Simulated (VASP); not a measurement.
Set up this calculation in VASP 6.6.1, as the native input.

```yaml
Task: single point
Functional: PBE
Potentials_or_basis: VASP PAW PBE potentials, release 64 (Rb_sv, W_sv)
Cutoff: 520 eV
k_mesh: 8 × 8 × 8
Occupations: gaussian, width 0.1 eV
Spin: no spin polarisation
Dipole_correction: no
Further_INCAR_settings: ALGO = Fast; EDIFF = 1e-06; NBANDS = 28
```

The structure of Rb3W lies in POSCAR:

```
Rb3W
1.0
    5.7348562698      0.0000000000      0.0000000000
    0.0000000000      5.7348562698      0.0000000000
    0.0000000000      0.0000000000      5.7348562698
Rb W
3 1
Direct
    0.0000000000      0.5000000000      0.5000000000
    0.5000000000      0.0000000000      0.5000000000
    0.5000000000      0.5000000000      0.0000000000
    0.0000000000      0.0000000000      0.0000000000
```

These files were run (other wordings do the same):

INCAR

```
SYSTEM = Rb3W
PREC = Accurate
ENCUT = 520
EDIFF = 1E-6
ISMEAR = 0
SIGMA = 0.1
LREAL = .FALSE.
LASPH = .TRUE.
NELM = 60
ALGO = Fast
ISIF = 2
LWAVE = .FALSE.
LCHARG = .FALSE.
GGA = PE
NBANDS = 28
```

KPOINTS

```
regular mesh
0
G
  8 8 8
  0 0 0
```

Potentials or basis: VASP PAW PBE potentials, release 64 (Rb_sv, W_sv).

Command:

```console
$ cat potpaw_PBE.64/Rb_sv/POTCAR potpaw_PBE.64/W_sv/POTCAR > POTCAR
$ mpirun -np 1 vasp_std > vasp.out
```

Results of the run:

```yaml
Pressure: 0.0 GPa
Band_gap_on_the_k_mesh: zero (an odd number of electrons rules out a gap without spin polarisation)
```

Caveat: spin-orbit coupling is left out, which moves the levels of the heavy elements.

Wall time 5.5 min on 1 thread of Intel(R) Xeon(R) Platinum 8488C (Sapphire Rapids), on a shared host, peak memory 0.41 GiB.
